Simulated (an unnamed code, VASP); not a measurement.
# InSb in VASP and in the unnamed code

INCAR

```
SYSTEM = InSb
ALGO = Normal
DIPOL = 0.5 0.5 0.377
EDIFF = 1E-6
ENCUT = 400
GGA = PE
GGA_COMPAT = .False.
IDIPOL = 3
ISIF = 2
ISMEAR = 0
IVDW = 12
LASPH = .True.
LCHARG = .False.
LDIPOL = .True.
LREAL = .False.
LWAVE = .False.
NBANDS = 26
NELM = 120
NELMDL = -8
PREC = Accurate
SIGMA = 0.05
```

File KPOINTS:

```
k-points
0
Gamma
  6 6 1
  0 0 0
```

The input POSCAR:

```
InSb
1.0
    4.6453220953      0.0000000000      0.0000000000
   -2.3226610477      4.0229669433      0.0000000000
    0.0000000000      0.0000000000     19.0491157136
In Sb
2 2
Direct
    0.3333333333      0.6666666667      0.2768925307
    0.4444444444      1.1111111111      0.5170379487
    0.6666666667      0.3333333333      0.2362314381
    0.7777777778      0.7777777778      0.4763768562
```

Input for the unnamed code:

```yaml
crystal:
  lattice:
    - [4.6453220953, 0.0, 0.0]
    - [-2.3226610477, 4.0229669433, 0.0]
    - [0.0, 0.0, 19.0491157136]
  atoms:
    - { symbol: In, position: [0.3333333333, 0.6666666667, 0.2768925307] }
    - { symbol: Sb, position: [0.6666666667, 0.3333333333, 0.2362314381] }
    - { symbol: In, position: [0.4444444444, 1.1111111111, 0.5170379487] }
    - { symbol: Sb, position: [0.7777777778, 0.7777777778, 0.4763768562] }
basis:
  ecutwfc: 420
kpoints:
  mp_grid: { grid: [6, 6, 1] }
hamiltonian:
  xc: pbe
  pseudopotentials: { kind: paw, paw: { folder: soft_1 } }
  dispersion: d3bj
scf:
  occupations: { method: gaussian, width: 0.05 }
output:
  forces: true
  eigenvalues: true
efield:
  axis: 3
  dipole_correction: true
  ramp_width: 0.04
```

Alike in both runs: task single point; functional PBE; dispersion D3(BJ); k mesh 6 × 6 × 1; occupations gaussian, width 0.05 eV; no spin polarisation.

```csv
,VASP,unnamed code
version,VASP 6.6.1,unnamed code
potentials or method,"VASP PAW PBE potentials, release 64 (In_d, Sb), cutoff 400 eV","scalar-relativistic, plane waves, PAW"
valence electrons in the cell,36,56
```

|  | VASP | unnamed code | unnamed code less VASP |
| --- | --- | --- | --- |
| gap on the k mesh at the Fermi level (eV) | 0.21 | 0.23 | +0.013 |
| least direct gap on the mesh (eV) | 0.21 | 0.23 | +0.013 |
| rms of the force components (eV/Å) | 0.077 | 0.075 | -0.0014 |

VASP's potentials hold 36 valence electrons a cell and the unnamed code's 56, so a difference there can come from the potentials and not from the codes.

Neither program's run includes spin-orbit coupling.

Time and hardware:

|  | VASP | unnamed code |
| --- | --- | --- |
| wall time | not given | 19 s |
| run on | 1 core | 1 thread |
| processor | AMD EPYC 9R45 (Zen 5) | Arm Neoverse V2 |
| launch command | `mpirun -np 1 vasp_std > vasp.out` | `dft run input.yaml --threads 1 --pin off --max-ram 3072MiB --backend cpu --events-out ev --progress --plain --runs-dir out` |

Each run was timed once on a host shared with other jobs, which can slow it. A time includes anything else that the run computed. The unnamed code was a development build.
